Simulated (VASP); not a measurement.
Set up this calculation in VASP 6.6.1, as the native input.

| Quantity | Value |
| --- | --- |
| Task | single point |
| Functional | PBE |
| Dispersion | D3(BJ) |
| Potentials or basis | VASP PAW PBE potentials, release 64 (Mo_sv, Te) |
| Cutoff | 400 eV |
| k mesh | 9 × 9 × 1 |
| Occupations | gaussian, width 0.05 eV |
| Spin | no spin polarisation |
| Dipole correction | yes |
| Further INCAR settings | ALGO = Normal; EDIFF = 1e-06; NBANDS = 20; NELMDL = -8 |

The structure of Te2Mo lies in POSCAR:

```
Te2Mo
1.0
    3.5045967839      0.0000000000      0.0000000000
   -1.7522983919      3.0350698449      0.0000000000
    0.0000000000      0.0000000000     24.7664281984
Mo Te
1 2
Direct
    0.0000000000      0.0000000000      0.2550471549
    0.3333333333      0.6666666667      0.3283967326
    0.3333333333      0.6666666667      0.1816975772
```

One way to write it, as run:

INCAR

```
  PREC = Accurate
  ENCUT = 400
  EDIFF = 1E-6
  ISMEAR = 0
  SIGMA = 0.05
  LREAL = False
  LASPH = True
  NELM = 120
  ALGO = Normal
  ISIF = 2
  LWAVE = False
  LCHARG = False
  LDIPOL = True
  IDIPOL = 3
  DIPOL = 0.5 0.5 0.255
  GGA = PE
  IVDW = 12
  NBANDS = 20
  GGA_COMPAT = False
  NELMDL = -8
```

KPOINTS

```
Automatic mesh
0
Gamma
  9 9 1
```

Potentials or basis: VASP PAW PBE potentials, release 64 (Mo_sv, Te).

Launch:

```bash
$ cat potpaw_PBE.64/Mo_sv/POTCAR potpaw_PBE.64/Te/POTCAR > POTCAR
$ mpirun -np 1 vasp_std > vasp.out
```

It gave:

- Largest force: 0.016 eV/Å
- Band gap on the k mesh: 1.19 eV
- Dispersion energy per atom: -0.401 eV

Caveat: spin-orbit coupling is left out, which moves the levels of the heavy elements.

Run time: 63 s on 1 thread of Intel Xeon 8481C (shared host), peak memory 0.3 GiB.
